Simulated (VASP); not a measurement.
# Si16C17 (a cell with a defect) in VASP: further runs

Si16C17 (a cell with a defect) is run at these levels: LDA, PBE; tasks: single point.

Everything below comes from runs of VASP 6.6.1. Logs are shortened: lines on timing, memory, paths and dates and some standing lists are left out, and cuts for length are marked.

**1. The cell of the first run**

The cell holds a defect, 33 atoms: a = 6.188 Å, b = 6.188 Å, c = 10.129 Å, α = 90.00°, β = 90.00°, γ = 120.00°.

**2. Single point, LDA**

File INCAR:

```
PREC = Accurate ; ENCUT = 520
EDIFF = 1E-6 ; ISMEAR = -1
SIGMA = 0.01 ; LREAL = Auto
LASPH = T ; NELM = 120
ALGO = Normal ; ISIF = 2
LWAVE = F ; LCHARG = T
LELF = T ; LVHAR = T
NELECT = 134.0 ; NBANDS = 88
GGA_COMPAT = F
```

File KPOINTS:

```
Automatic mesh
0
Gamma
  1 1 1
  0.25 0.25 0.25
```

File POSCAR:

```
Si16C17
1.0
    6.1879230256      0.0000000581      0.0000000000
   -3.0939615631      5.3588985078      0.0000000000
    0.0000000000      0.0000000000     10.1287833594
Si C
16 17
Direct
    0.3357361277      0.1679466247      0.9391298930
    0.1661236342      0.3352446670      0.4351321844
    0.0010165948     -0.0049448279      0.6865646688
   -0.0008635096      0.0015438672      0.1783629725
    0.3358317713      0.6622756959      0.9427577373
    0.1664740897      0.8287919189      0.4368277473
    0.0030901981      0.4988238009      0.6897068389
   -0.0089212414      0.4917399315      0.1873890189
    0.8340459663      0.1638252942      0.9381144495
    0.6630579812      0.3263228024      0.4461464382
    0.5003117256     -0.0047945887      0.6887962772
    0.5000765378      0.0088226511      0.1829262212
    0.8312217430      0.6623043949      0.9405678652
    0.6833127000      0.8771084071      0.4205606981
    0.5028326872      0.4952782407      0.7006112050
    0.4950389490      0.5068051311      0.2235483647
    0.3328624871      0.1559928309      0.7557974786
    0.1401126349      0.3166156725      0.2414597438
   -0.0043528175     -0.0082154568      0.4999098631
    0.0016776582     -0.0021645876     -0.0039851710
    0.3347948082      0.6636974720      0.7560349495
    0.1628177369      0.8320986372      0.2482320456
   -0.0000406372      0.4964032720      0.5041683057
   -0.0015068408      0.4980613396      0.0015997900
    0.8358446207      0.1627623335      0.7507326493
    0.6646201287      0.3291907859      0.2535990945
    0.5004283081     -0.0046308362      0.5043261517
    0.4985369920      0.0004191705     -0.0010760034
    0.8412907008      0.6656772001      0.7568192783
    0.6782540182      0.8644228680      0.2330053432
    0.4857773518      0.5628066359      0.4077121160
    0.5010158494      0.4985016002      0.0058380918
    0.4811707313      0.4309944494      0.5335542388
```

Potentials or basis: VASP PAW LDA potentials, release 64 (Si, C).

On the command line:

```console
> cat potpaw_LDA.64/Si/POTCAR potpaw_LDA.64/C/POTCAR > POTCAR
> mpirun -np 1 vasp_std > vasp.out
```

OUTCAR:

```text
PREC = Accurate
   ENCUT = 520
   EDIFF = 1E-6
   ISMEAR = -1
   LREAL = Auto
   LASPH = T
   NELM = 120
   ISIF = 2
   NELECT = 134.0

 ion  position               nearest neighbor table
   1  0.336  0.168  0.939-  17 1.86  28 1.87  20 1.88  32 1.90  15 2.99  12 3.02   4 3.02   5 3.06
                            13 3.06   9 3.09   9 3.10  11 3.11   3 3.12  13 3.13   5 3.13
   2  0.166  0.335  0.435-  31 1.79  23 1.89  19 1.95  18 1.97  33 2.00  16 2.78  14 2.92   6 3.05
                             8 3.08  10 3.09  10 3.10   7 3.12   3 3.13   6 3.14
   3  0.001  0.995  0.687-  19 1.89  25 1.90  29 1.90  17 1.91   7 3.08  11 3.09  15 3.09   6 3.09
                            11 3.10  15 3.10   7 3.11   9 3.12   1 3.12  13 3.13   2 3.13
   4  0.999  0.002  0.178-  18 1.81  30 1.81  20 1.85  22 1.92  14 2.99   9 3.00  13 3.02   1 3.02
                             8 3.06  12 3.08  12 3.11  16 3.12   8 3.13  16 3.13
   5  0.336  0.662  0.943-  32 1.88  21 1.89  28 1.90  24 1.90  15 3.04   1 3.06  12 3.06  13 3.07
                             8 3.09   9 3.09   9 3.10   7 3.12  13 3.12   1 3.13  11 3.13
   6  0.166  0.829  0.437-  19 1.90  23 1.91  22 1.91  27 1.92   2 3.05  14 3.06  10 3.08   3 3.09
                             8 3.11   7 3.11  10 3.11  11 3.12  12 3.13   2 3.14
   7  0.003  0.499  0.690-  23 1.88  29 1.89  21 1.90  25 1.90  10 3.07  11 3.07   3 3.08  15 3.09
                             9 3.09  15 3.11   3 3.11  13 3.11   6 3.11  11 3.11   2 3.12   5 3.12
   8  0.991  0.492  0.187-  18 1.82  26 1.87  24 1.88  22 1.93  12 3.01   4 3.06  13 3.06   2 3.08
                             9 3.08   5 3.09  16 3.09   6 3.11   4 3.13  16 3.14
   9  0.834  0.164  0.938-  20 1.88  25 1.90  28 1.90  24 1.90   4 3.00  12 3.06   8 3.08   7 3.09
                             1 3.09  13 3.09   5 3.09  11 3.09  13 3.09   5 3.10   1 3.10   3 3.12
  10  0.663  0.326  0.446-  33 1.79  27 1.87  23 1.90  26 1.95  31 2.26  14 2.86  16 2.93  11 3.03
                             7 3.07   6 3.08   2 3.09   2 3.10   6 3.11  15 3.12
  11  0.500  0.995  0.689-  27 1.87  17 1.89  21 1.90  25 1.90  10 3.03   7 3.07  15 3.09   3 3.09
                             9 3.09   3 3.10  15 3.10   7 3.11   1 3.11   6 3.12   5 3.13
  12  0.500  0.009  0.183-  30 1.80  26 1.86  28 1.86  22 1.93  14 2.94   8 3.01   1 3.02   9 3.06
                             5 3.06   4 3.08   4 3.11  16 3.12  16 3.12   6 3.13
  13  0.831  0.662  0.941-  29 1.86  24 1.88  20 1.88  32 1.89  15 3.00   4 3.02   1 3.06   8 3.06
                             5 3.07   9 3.09   9 3.09   7 3.11   5 3.12   1 3.13   3 3.13
  14  0.683  0.877  0.421-  31 1.71  27 1.83  19 1.87  30 1.90  16 2.81  10 2.86   2 2.92  12 2.94
                             4 2.99   6 3.06
  15  0.503  0.495  0.701-  33 1.73  21 1.89  29 1.90  17 1.90   1 2.99  13 3.00   5 3.04   7 3.09
                            11 3.09   3 3.09   3 3.10  11 3.10   7 3.11  10 3.12
  16  0.495  0.507  0.224-  26 1.89  31 1.90  18 1.91  30 1.92  32 2.21   2 2.78  14 2.81  10 2.93
                             8 3.09  12 3.12  12 3.12   4 3.12   4 3.13   8 3.14
  17  0.333  0.156  0.756-   1 1.86  11 1.89  15 1.90   3 1.91
  18  0.140  0.317  0.241-   4 1.81   8 1.82  16 1.91   2 1.97
  19  0.996  0.992  0.500-  14 1.87   3 1.89   6 1.90   2 1.95
  20  0.002  0.998  0.996-   4 1.85   1 1.88   9 1.88  13 1.88
  21  0.335  0.664  0.756-  15 1.89   5 1.89   7 1.90  11 1.90
  22  0.163  0.832  0.248-   6 1.91   4 1.92  12 1.93   8 1.93
  23  1.000  0.496  0.504-   7 1.88   2 1.89  10 1.90   6 1.91
  24  0.998  0.498  0.002-  13 1.88   8 1.88   9 1.90   5 1.90
  25  0.836  0.163  0.751-   9 1.90   3 1.90   7 1.90  11 1.90
  26  0.665  0.329  0.254-  12 1.86   8 1.87  16 1.89  10 1.95
  27  0.500  0.995  0.504-  14 1.83  11 1.87  10 1.87   6 1.92
  28  0.499  0.000  0.999-  12 1.86   1 1.87   5 1.90   9 1.90
  29  0.841  0.666  0.757-  13 1.86   7 1.89  15 1.90   3 1.90
  30  0.678  0.864  0.233-  12 1.80   4 1.81  14 1.90  16 1.92
  31  0.486  0.563  0.408-  33 1.51  14 1.71   2 1.79  16 1.90  10 2.26
  32  0.501  0.499  0.006-   5 1.88  13 1.89   1 1.90  16 2.21
  33  0.481  0.431  0.534-  31 1.51  15 1.73  10 1.79   2 2.00

  LATTYP: Found a hexagonal cell.
 ALAT       =     6.1879230256
 C/A-ratio  =     1.6368631797

  Lattice vectors:

 A1 = (   6.1879230256,   0.0000000581,   0.0000000000)
 A2 = (  -3.0939615631,   5.3588985078,   0.0000000000)
 A3 = (   0.0000000000,   0.0000000000,  10.1287833594)

Analysis of symmetry for initial positions (statically):
=====================================================================
 Subroutine PRICEL returns:
 Original cell was already a primitive cell.

 Routine SETGRP: Setting up the symmetry group for a
 hexagonal supercell.

 Subroutine GETGRP returns: Found  1 space group operations
 (whereof  1 operations were pure point group operations)
 out of a pool of 24 trial point group operations.

The static configuration has the point symmetry C_1 .
[... 115 lines left out ...]
     0.161605112  0.093302757  0.000000000     1.000000000  0.000000000  0.000000000
    -0.000000002  0.186605511  0.000000000     0.000000000  1.000000000  0.000000000
     0.000000000  0.000000000  0.098728541     0.000000000  0.000000000  1.000000000

  Length of vectors
     0.186605511  0.186605511  0.098728541

  Shift w.r.t. Gamma in fractional coordinates (k-lattice)
     0.250000000  0.250000000  0.250000000

 Subroutine IBZKPT returns following result:
 ===========================================

 Found      6 irreducible k-points:

 Following reciprocal coordinates:
            Coordinates               Weight
  0.250000  0.250000  0.250000      2.000000
 -0.250000  0.500000  0.250000      2.000000
  0.500000  0.250000  0.250000      2.000000
 -0.250000 -0.250000  0.250000      2.000000
  0.250000  0.500000  0.250000      2.000000
  0.500000 -0.250000  0.250000      2.000000
   k-points           NKPTS =      6   k-points in BZ     NKDIM =      6   number of bands    NBANDS=     88
   number of dos      NEDOS =    301   number of ions     NIONS =     33
   total plane-waves  NPLWV = 184320
   dimension x,y,z NGX =    48 NGY =   48 NGZ =   80
   dimension x,y,z NGXF=    96 NGYF=   96 NGZF=  160
   ions per type =              16  17
   NGX,Y,Z   is equivalent  to a cutoff of  12.90, 12.90, 13.13 a.u.
   NGXF,Y,Z  is equivalent  to a cutoff of  25.79, 25.79, 26.26 a.u.
 SYSTEM =  unknown system
   PREC   = accura    normal or accurate (medium, high low for compatibility)
   ISTART =      0    job   : 0-new  1-cont  2-samecut
   ICHARG =      2    charge: 1-file 2-atom 10-const
   ISPIN  =      1    spin polarized calculation?
   LNONCOLLINEAR =      F non collinear calculations
   LSORBIT =      F    spin-orbit coupling
   LASPH  =      T    aspherical Exc in radial PAW
   ENCUT  =  520.0 eV  38.22 Ry    6.18 a.u.  11.51 11.51 18.83*2*pi/ulx,y,z
   NELM   =    120;   NELMIN=  2; NELMDL= -5     # of ELM steps
   EDIFF  = 0.1E-05   stopping-criterion for ELM
   LREAL  =      T    real-space projection
   EDIFFG = 0.1E-04   stopping-criterion for IOM
   NSW    =      0    number of steps for IOM
   IBRION =     -1    ionic relax: 0-MD 1-quasi-New 2-CG
   NFREE  =      0    steps in history (QN), initial steepest desc. (CG)
   ISIF   =      2    stress and relaxation
   ISYM   =      2    0-nonsym 1-usesym 2-fastsym
   POTIM  = 0.5000    time-step for ionic-motion
   TEBEG  =    0.0;   TEEND  =   0.0 temperature during run
   PSTRESS=    0.0 pullay stress
   NELECT =     134.0000    total number of electrons
   NUPDOWN=      -1.0000    fix difference up-down
   EMIN   =  10.00;   EMAX   =-10.00  energy-range for DOS
   EFERMI =   0.00;   METHOD = LEGACY
   ISMEAR =    -1;   SIGMA  =   0.01  broadening in eV -4-tet -1-fermi 0-gaus
   EFERMI_NEDOS =   21; number of points for ismear=-14 and -15
   IALGO  =     38    algorithm
   IMIX   =      4    mixing-type and parameters
     AMIX     =   0.40;   BMIX     =  1.00
     AMIX_MAG =   1.60;   BMIX_MAG =  1.00
  volume/ion in A,a.u.               =      10.18        68.68
  Fermi-wavevector in a.u.,A,eV,Ry     =   1.205176  2.277453 19.761775  1.452450
  Thomas-Fermi vector in A             =   2.340880
   LORBIT       =      0    0 simple, 1 ext, 2 COOP (PROOUT), +10 PAW based schemes
   GGA     = CA    functional components
   LHFCALC =     F    Hartree Fock is set to
   AEXX    =    0.0000 exact exchange contribution
   IVDW    =     0    specifies the selected vdW correction
   LEPSILON=     F    determine dielectric tensor
   LRPA    =     F    only Hartree local field effects (RPA)
 non-spin polarized calculation
  energy-cutoff  :      520.00
  volume of cell :      335.88
 maximum number of plane-waves:      9024
 NGX is ok and might be reduce to    48

 number of electron     134.0000000 magnetization

 Free energy of the ion-electron system (eV)
  ---------------------------------------------------
  ext. energy  EPLUGINS =         0.00000000
  ---------------------------------------------------
  free energy    TOTEN  =      -254.93909713 eV

  energy without entropy =     -254.93909713  energy(sigma->0) =     -254.93909713

 E-fermi :  10.1604     XC(G=0): -11.6639

 val. band max:        9.8785173248   @ k =  -0.2500   0.5000   0.2500
 cond. band min:      11.4399987904   @ k =  -0.2500  -0.2500   0.2500
 fundamental gap:      1.5614814656
 Fermi energy:        10.1604326856

 k-point     1 :       0.2500    0.2500    0.2500
  band No.  band energies     occupation
      1      -6.9115      2.00000
      2      -6.2650      2.00000
      3      -5.7539      2.00000
      4      -5.5565      2.00000
      5      -5.1616      2.00000
      6      -5.0046      2.00000
[... 481 lines left out ...]
     78      13.5297      0.00000
     79      13.6279      0.00000
 [bands above 79 left out]

------------------------ aborting loop because EDIFF is reached ----------------------------------------

  FORCE on cell =-STRESS in cart. coord.  units (eV):
  Direction    XX          YY          ZZ          XY          YZ          ZX
  --------------------------------------------------------------------------------------
  -------------------------------------------------------------------------------------
  Total       12.0168986     23.9254509     35.2543313     -3.8434305     -2.0172019      1.4971335
  in kB       57.3225181    114.1282071    168.1687686    -18.3337750     -9.6223741      7.1415650
  external PRESSURE =     113.2064979 kB  Pullay stress =       0.0000000 kB

 VOLUME and BASIS-vectors are now :
 -----------------------------------------------------------------------------
  energy-cutoff  :      520.00
  volume of cell :      335.88
      direct lattice vectors                 reciprocal lattice vectors
     6.187923026  0.000000058  0.000000000     0.161605112  0.093302757  0.000000000
    -3.093961563  5.358898508  0.000000000    -0.000000002  0.186605511  0.000000000
     0.000000000  0.000000000 10.128783359     0.000000000  0.000000000  0.098728541

 POSITION                                       TOTAL-FORCE (eV/Angst)
 -----------------------------------------------------------------------------------
      1.55789      0.90001      9.51224        -0.062858      0.054519     -0.008732
     -0.00927      1.79654      4.40736         0.282081     -0.086921      0.081346
     -3.07237      5.33240      6.95406         0.155191      0.077116      0.018384
      6.17780      0.00827      1.80660        -0.158576     -0.027551      0.046138
      0.02905      3.54907      9.54899        -0.104094      0.072469     -0.052584
     -1.53412      4.44141      4.42453         0.043567     -0.038150      0.012238
[... 25 lines left out ...]
      1.55790      2.67142      0.05913         0.052124     -0.121666     -0.055260
      1.64397      2.30966      5.40426        -0.525079     -0.119679     -0.284543
 -----------------------------------------------------------------------------------
    total drift:                                0.003870      0.037862     -0.025059

  FREE ENERGIE OF THE ION-ELECTRON SYSTEM (eV)
  ---------------------------------------------------
  free  energy   TOTEN  =      -254.9390971284 eV

  energy  without entropy=     -254.9390971284  energy(sigma->0) =     -254.93909713
```

Wall time 5.6 min (1 thread of Intel Xeon 8481C, shared host); peak memory 0.38 GiB.

What came out:

- Free energy: -254.9391 eV
- Largest force: 0.623 eV/Å

Forces on the atoms (eV/Å):
```
Si  -0.063  0.055 -0.009
Si   0.282 -0.087  0.081
Si   0.155  0.077  0.018
Si  -0.159 -0.028  0.046
Si  -0.104  0.072 -0.053
Si   0.044 -0.038  0.012
Si   0.156 -0.085 -0.015
Si  -0.168  0.086 -0.035
Si  -0.129  0.076 -0.031
Si  -0.092 -0.031  0.028
Si   0.119 -0.088  0.017
Si  -0.069  0.073 -0.074
Si  -0.105  0.054  0.068
Si   0.157 -0.230 -0.168
Si  -0.028 -0.143 -0.102
Si  -0.058  0.050  0.110
C   -0.172  0.110  0.046
C    0.361  0.105  0.225
C   -0.183  0.091 -0.172
C    0.144 -0.070  0.049
C   -0.153  0.099  0.099
C    0.175 -0.086 -0.052
C   -0.185  0.159  0.077
C    0.063 -0.102  0.029
C   -0.133  0.076 -0.009
C    0.182 -0.156 -0.169
C   -0.087  0.070  0.102
C    0.046 -0.006  0.019
C   -0.182 -0.002 -0.133
C    0.134 -0.083  0.082
C    0.525  0.224  0.250
C    0.052 -0.122 -0.055
C   -0.525 -0.120 -0.285
```

Levels at points of the mesh, in eV from the Fermi level:
```tsv
k point	band 65	band 66	band 67	band 68	band 69	band 70
(0.25, 0.25, 0.25)	-1.99	-0.85	-0.35	1.32	1.55	1.83
```

Caveat: the k points lie up to 0.59 Å⁻¹ apart; the cell carries a net charge on a neutralising background, which shifts energy and pressure; the cell is charged against a uniform background, so pressure and absolute levels hang on convention.

**3. Single point, PBE, collinear spin**

File INCAR:

```
SYSTEM = Si16C17
ALGO = Normal
EDIFF = 1E-6
ENCUT = 520
GGA = PE
GGA_COMPAT = .FALSE.
ISIF = 2
ISMEAR = -1
ISPIN = 2
LASPH = .TRUE.
LCHARG = .FALSE.
LORBIT = 11
LREAL = Auto
LWAVE = .FALSE.
MAGMOM = 0 0.01 0 0 0.01 0 0 0 0 0.03 0 0 0.01 0 0 0 0 0.02 0 0 0.02 0 0 0 0 0.01 0 0.01 0.04 0 0.02 0 0.23
NBANDS = 92
NELECT = 133.0
NELM = 200
NUPDOWN = 1.0
PREC = Accurate
SIGMA = 0.01
```

File KPOINTS:

```
k-points
0
G
  1 1 1
  0 0 0
```

File POSCAR:

```
Si16C17
1.0
    6.1879230256      0.0000000581      0.0000000000
   -3.0939615631      5.3588985078      0.0000000000
    0.0000000000      0.0000000000     10.1287833594
Si C
16 17
Direct
    0.3315774569      0.1595204648      0.9389079862
    0.1621777494      0.3272301976      0.4259641705
   -0.0020850898     -0.0086804160      0.6857680560
   -0.0029124426      0.0006368679      0.1828813590
    0.3295859312      0.6660675512      0.9437230963
    0.1672717043      0.8339804045      0.4329856419
    0.0008271849      0.4945801423      0.6877300165
   -0.0009775442      0.4981653593      0.1831828378
    0.8324345207      0.1620565035      0.9355117375
    0.6722383766      0.3258623177      0.4233674709
    0.4982980751     -0.0133174454      0.6841641029
    0.5024475992      0.0027590889      0.1825948341
    0.8394634116      0.6659268022      0.9415810835
    0.6655152350      0.8362039554      0.4363394712
    0.4971661493      0.4940605012      0.7249535736
    0.5025307852      0.5062572854      0.1912817609
    0.3309437471      0.1509173970      0.7549156288
    0.1578687664      0.3294986641      0.2411297255
    0.0060374006      0.0006657549      0.4974573275
   -0.0000503058     -0.0008254275     -0.0006606539
    0.3227905793      0.6637856962      0.7636487457
    0.1653314251      0.8344828525      0.2454930641
    0.0029527944      0.4989302638      0.4975773688
   -0.0021702789      0.4947868593      0.0013246951
    0.8325774895      0.1584342643      0.7481198004
    0.6702896969      0.3330437846      0.2394694485
    0.4989362824      0.0052510323      0.4958318501
    0.5002195778     -0.0004670057     -0.0001490456
    0.8457759462      0.6646409871      0.7593162031
    0.6714369022      0.8488790944      0.2426321686
    0.5035058884      0.4887824058      0.4392642588
    0.5004302107      0.4988757988      0.0012983321
    0.5250871770      0.5949644932      0.5677477698
```

Potentials or basis: VASP PAW PBE potentials, release 64 (Si, C).

On the command line:

```console
> cat potpaw_PBE.64/Si/POTCAR potpaw_PBE.64/C/POTCAR > POTCAR
> mpirun -np 1 vasp_gam > vasp.out
```

Run time: 2.4 min. Hardware: 1 thread of Intel Xeon 8481C, shared host; peak memory 0.54 GiB.

Results (log left out):

| Item | Value |
| --- | --- |
| Free energy | -215.6990 eV |
| Largest force | 2.519 eV/Å |
| Net moment | 1.00 μB per cell |
| Site moments | Si -0.00, +0.01, +0.00, +0.05, -0.01 (each value once); C -0.00, +0.02, +0.00, +0.01, +0.04, +0.30 (each value once) μB |
| Valence electrons inside the program's atomic spheres | Si 1.68, 1.65, 1.63, 1.69, 1.70, 1.66, 1.64, 1.72, 1.62, 1.76 (each value once); C 2.59, 2.62, 2.56, 2.61, 2.60, 2.57, 2.54, 2.71 (each value once) |

Forces in eV/Å, atoms in the order of the input:
```
Si  -0.038 -0.104  0.484
Si   0.286 -0.690  0.255
Si  -0.074  0.044  0.055
Si  -0.200  0.314  0.556
Si  -0.188  0.132  0.238
Si  -0.006  0.649  0.406
Si   0.031 -0.174  0.490
Si  -0.114 -0.179  0.377
Si  -0.119  0.172  0.582
Si   0.317 -0.781  0.324
Si   0.115  0.250  0.326
Si  -0.011  0.295  0.488
Si   0.043  0.083  0.276
Si   0.419  1.275  0.169
Si   0.338 -0.340  1.561
Si  -0.155 -0.137  0.606
C   -0.173  0.719 -0.670
C    0.212  0.237 -0.295
C   -0.226 -0.020 -0.271
C    0.212 -0.210 -0.417
C    0.139 -0.131 -0.409
C    0.180 -0.228 -0.481
C    0.193 -0.277 -0.184
C    0.094 -0.023 -0.372
C   -0.104  0.016 -0.664
C   -0.017 -0.015 -0.352
C   -0.137 -0.136 -0.339
C   -0.029 -0.176 -0.372
C   -0.383 -0.338 -0.340
C    0.130 -0.383  0.129
C   -0.360 -0.476  0.912
C    0.022  0.081 -0.641
C   -0.395  0.547 -2.427
```

Caveat: the k points lie up to 1.17 Å⁻¹ apart, too coarse for converged energies, forces and pressures; the cell carries a net charge on a neutralising background, which shifts energy and pressure; the cell is charged against a uniform background, so pressure and absolute levels hang on convention; the total moment is fixed, so each spin has its own Fermi level and the state may be an excited one.
